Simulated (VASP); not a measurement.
# Ba8Zr8HO23 (a cell with a defect) in VASP: a series of runs, part 2 of 2

VASP 6.6.1.

## (3) Single point, PBEsol

The input, INCAR:

```
ALGO     = Normal         # electronic algorithm
EDIFF    = 1E-6           # SCF threshold, eV
ENCUT    = 520            # plane-wave cutoff, eV
GGA      = PS             # functional
GGA_COMPAT= F            
ISIF     = 2              # what is computed and relaxed
ISMEAR   = -1             # smearing method
ISYM     = -1           
LASPH    = T              # aspherical terms in the spheres
LCHARG   = T              # write CHGCAR
LELF     = T              # ELF
LREAL    = Auto         
LVHAR    = T            
LWAVE    = F              # write WAVECAR
NBANDS   = 184            # bands
NELECT   = 314.0        
NELM     = 120            # most SCF steps
PREC     = Accurate       # precision mode
SIGMA    = 0.05           # smearing width, eV
```

The input, KPOINTS:

```
explicit points
1
Reciprocal
  0.25000000   0.25000000   0.25000000 1
```

The input, POSCAR:

```
Ba8Zr8HO23
1.0
    8.3619610000      0.0000000000      0.0000000000
    0.0000000000      8.3619610000      0.0000000000
    0.0000000000      0.0000000000      8.3619610000
Ba Zr O H
8 8 23 1
Direct
    0.9946040000      0.9949210000      0.9994060000
    0.9969180000      0.9970580000      0.4993270000
    0.9948480000      0.5047870000      0.0000250000
    0.9968510000      0.5029790000      0.4995860000
    0.5059670000      0.9943760000      0.9999740000
    0.5019840000      0.9973860000      0.4996520000
    0.5065220000      0.5061260000      0.9997670000
    0.5023130000      0.5029570000      0.5004460000
    0.2511610000      0.2497260000      0.2408260000
    0.2514620000      0.2500080000      0.7587760000
    0.2500570000      0.7499860000      0.2512770000
    0.2499830000      0.7502670000      0.7483630000
    0.7496640000      0.2501140000      0.2512300000
    0.7499660000      0.2500530000      0.7482990000
    0.7499770000      0.7501400000      0.2502140000
    0.7500450000      0.7502030000      0.7493250000
    0.2670450000      0.2465990000      0.9998190000
    0.2367590000      0.7530510000      0.9997970000
    0.2638640000      0.7471360000      0.4998580000
    0.7363400000      0.2529350000      0.9998320000
    0.7647920000      0.2472240000      0.4997680000
    0.7632970000      0.7472040000      0.9998050000
    0.7377680000      0.7530380000      0.4997680000
    0.0031290000      0.2503340000      0.2443540000
    0.0030660000      0.2501710000      0.7550920000
    0.0000740000      0.7499710000      0.2613750000
    0.0001130000      0.7504220000      0.7382490000
    0.4974680000      0.2504290000      0.2728560000
    0.4974250000      0.2502240000      0.7261460000
    0.4998850000      0.7502010000      0.2342870000
    0.5000490000      0.7502410000      0.7651480000
    0.2497990000      0.0029480000      0.2629720000
    0.2497570000      0.0028940000      0.7372350000
    0.2501120000      0.4973280000      0.2563510000
    0.2498170000      0.4972620000      0.7432340000
    0.7500130000      0.0001400000      0.2444810000
    0.7498930000      0.0002920000      0.7553190000
    0.7496440000      0.5000450000      0.2506300000
    0.7501300000      0.5001220000      0.7489910000
    0.2363410000      0.2531260000      0.4998280000
```

Potentials or basis: VASP PAW PBE potentials, release 64 (Ba_sv, Zr_sv, O, H).

Started as:

```sh
$ cat potpaw_PBE.64/Ba_sv/POTCAR potpaw_PBE.64/Zr_sv/POTCAR potpaw_PBE.64/O/POTCAR potpaw_PBE.64/H/POTCAR > POTCAR
$ mpirun -np 1 vasp_std > vasp.out
```

OUTCAR:

```text
EDIFF = 1E-6
   ENCUT = 520
   GGA = PS
   ISIF = 2
   ISMEAR = -1
   ISYM = -1
   LASPH = T
   LREAL = Auto
   NELECT = 314.0
   NELM = 120
   PREC = Accurate

 ion  position               nearest neighbor table
   1  0.995  0.995  0.999-  22 2.83  18 2.86  37 2.89  36 2.90  25 2.96  24 2.96  27 2.99  26 3.00
                            20 3.05  33 3.06  32 3.07  17 3.10  16 3.57  15 3.57  14 3.63  12 3.63
[... 420 lines left out ...]
  Total       -6.4550545     -5.0646770     -4.9658639     -1.4494873     -1.7582669     -1.7671810
  in kB      -17.6882994    -13.8783527    -13.6075827     -3.9719207     -4.8180462     -4.8424730
  external PRESSURE =     -15.0580783 kB  Pullay stress =       0.0000000 kB

 VOLUME and BASIS-vectors are now :
 -----------------------------------------------------------------------------
  energy-cutoff  :      520.00
  volume of cell :      584.69
      direct lattice vectors                 reciprocal lattice vectors
     8.361961000  0.000000000  0.000000000     0.119589173  0.000000000  0.000000000
     0.000000000  8.361961000  0.000000000     0.000000000  0.119589173  0.000000000
     0.000000000  0.000000000  8.361961000     0.000000000  0.000000000  0.119589173

 POSITION                                       TOTAL-FORCE (eV/Angst)
 -----------------------------------------------------------------------------------
      8.31684      8.31949      8.35699         0.035287      0.033449     -0.000084
      8.33619      8.33736      4.17535         0.015915      0.016850      0.005022
      8.31888      4.22101      0.00021         0.031909     -0.033756      0.001271
      8.33563      4.20589      4.17752         0.021303     -0.021079      0.002571
      4.23088      8.31493      8.36174        -0.028922      0.025876      0.000604
      4.19757      8.34010      4.17807        -0.000984     -0.001121      0.000432
[... 32 lines left out ...]
      6.27256      4.18200      6.26303        -0.001202     -0.003334     -0.006256
      1.97627      2.11663      4.17954         0.002892     -0.000905     -0.000037
 -----------------------------------------------------------------------------------
    total drift:                               -0.000969     -0.000092     -0.007792

  FREE ENERGIE OF THE ION-ELECTRON SYSTEM (eV)
  ---------------------------------------------------
  free  energy   TOTEN  =      -348.7186437097 eV

  energy  without entropy=     -348.7186437097  energy(sigma->0) =     -348.71864371
```

OSZICAR:

```text
N       E                     dE             d eps       ncg     rms          rms(c)
DAV:   1     0.286124123282E+04    0.28612E+04   -0.16856E+05   368   0.168E+03
DAV:   2    -0.117776803379E+03   -0.29790E+04   -0.28918E+04   448   0.431E+02
DAV:   3    -0.384728408248E+03   -0.26695E+03   -0.26584E+03   488   0.126E+02
DAV:   4    -0.400676776636E+03   -0.15948E+02   -0.15938E+02   544   0.269E+01
DAV:   5    -0.402172749844E+03   -0.14960E+01   -0.14958E+01   584   0.512E+00    0.818E+01
DAV:   6    -0.348957426119E+03    0.53215E+02   -0.32121E+02   456   0.433E+01    0.390E+01
DAV:   7    -0.348874174201E+03    0.83252E-01   -0.31411E+01   472   0.126E+01    0.201E+01
DAV:   8    -0.348704429371E+03    0.16974E+00   -0.28261E+00   480   0.448E+00    0.208E+00
DAV:   9    -0.348713132725E+03   -0.87034E-02   -0.37454E-01   520   0.146E+00    0.147E+00
DAV:  10    -0.348719735656E+03   -0.66029E-02   -0.86314E-02   440   0.955E-01    0.481E-01
DAV:  11    -0.348718430346E+03    0.13053E-02   -0.15749E-02   440   0.391E-01    0.114E-01
DAV:  12    -0.348718587909E+03   -0.15756E-03   -0.13900E-03   448   0.101E-01    0.550E-02
DAV:  13    -0.348718633247E+03   -0.45337E-04   -0.31408E-04   488   0.520E-02    0.394E-02
DAV:  14    -0.348718641732E+03   -0.84848E-05   -0.67110E-05   488   0.240E-02    0.125E-02
DAV:  15    -0.348718643684E+03   -0.19524E-05   -0.21241E-05   424   0.120E-02    0.522E-03
DAV:  16    -0.348718643710E+03   -0.25728E-07   -0.31941E-06   344   0.585E-03
   1 F= -.34871864E+03 E0= -.34871864E+03  d E =-.405131E-11
```

stdout:

```text
POSCAR found type information on POSCAR BaZrO H
 POSCAR found :  4 types and      40 ions
 scaLAPACK will be used
 -----------------------------------------------------------------------------
|                                                                             |
|                                                                             |
|     You enforced a specific xc type in the INCAR file but a different       |
|     I HOPE YOU KNOW WHAT YOU ARE DOING!                                     |
|                                                                             |
 -----------------------------------------------------------------------------

 LDA part: xc-table for (Slater+PW92), standard interpolation
 POSCAR, INCAR and KPOINTS ok, starting setup
 FFT: planning ... GRIDC
 FFT: planning ... GRID_SOFT
 FFT: planning ... GRID
 WAVECAR not read
 entering main loop
 the old and the new charge density differ
 old charge density:   315.00000 new  314.00000
    0.818E+01
```

It took 7.2 min on 1 thread of Intel Xeon Platinum 8259CL at 2.50GHz (Skylake/Cascade Lake), shared host; peak memory 0.61 GiB.

What came out:

```
Free energy   : -348.7186 eV
Largest force : 0.049 eV/Å
```

Forces in eV/Å, atoms in the order of the input:
```
Ba   0.035  0.033  0.000
Ba   0.016  0.017  0.005
Ba   0.032 -0.034  0.001
Ba   0.021 -0.021  0.003
Ba  -0.029  0.026  0.001
Ba  -0.001 -0.001  0.000
Ba  -0.035 -0.034 -0.002
Ba  -0.006 -0.004  0.000
Zr  -0.001  0.001  0.032
Zr  -0.004  0.000 -0.030
Zr   0.002  0.003 -0.001
Zr   0.002  0.001  0.001
Zr  -0.004 -0.001 -0.002
Zr  -0.005  0.000  0.002
Zr  -0.002  0.001 -0.003
Zr  -0.001  0.001  0.001
O   -0.011  0.001  0.001
O    0.023 -0.001  0.001
O   -0.023 -0.001  0.000
O    0.021  0.001  0.001
O   -0.023 -0.003  0.000
O   -0.028  0.002  0.000
O    0.020 -0.003  0.000
O   -0.005  0.000  0.005
O   -0.004  0.001 -0.009
O    0.000  0.003 -0.019
O    0.002  0.001  0.020
O    0.005  0.002 -0.032
O    0.007 -0.002  0.032
O   -0.002  0.000  0.028
O   -0.002  0.002 -0.028
O   -0.001  0.000 -0.021
O   -0.002  0.002  0.017
O    0.001  0.003 -0.010
O    0.000  0.003  0.010
O    0.000  0.005  0.013
O    0.000  0.004 -0.014
O   -0.001 -0.002  0.002
O   -0.001 -0.003 -0.006
H    0.003 -0.001  0.000
```

Levels at points of the mesh, in eV from the Fermi level:
```
           k point  band 154  band 155  band 156  band 157  band 158  band 159  band 160  band 161
(0.25, 0.25, 0.25)     -1.50     -1.48     -1.42     -1.40      2.49      2.52      2.63      2.80
```

Caveat: the cell carries a net charge on a neutralising background, which shifts energy and pressure; the cell is charged against a uniform background, so pressure and absolute levels hang on convention; the PAW data sets were made with another functional, which shifts forces and pressure a little; spin-orbit coupling is left out, which moves the levels of the heavy elements.
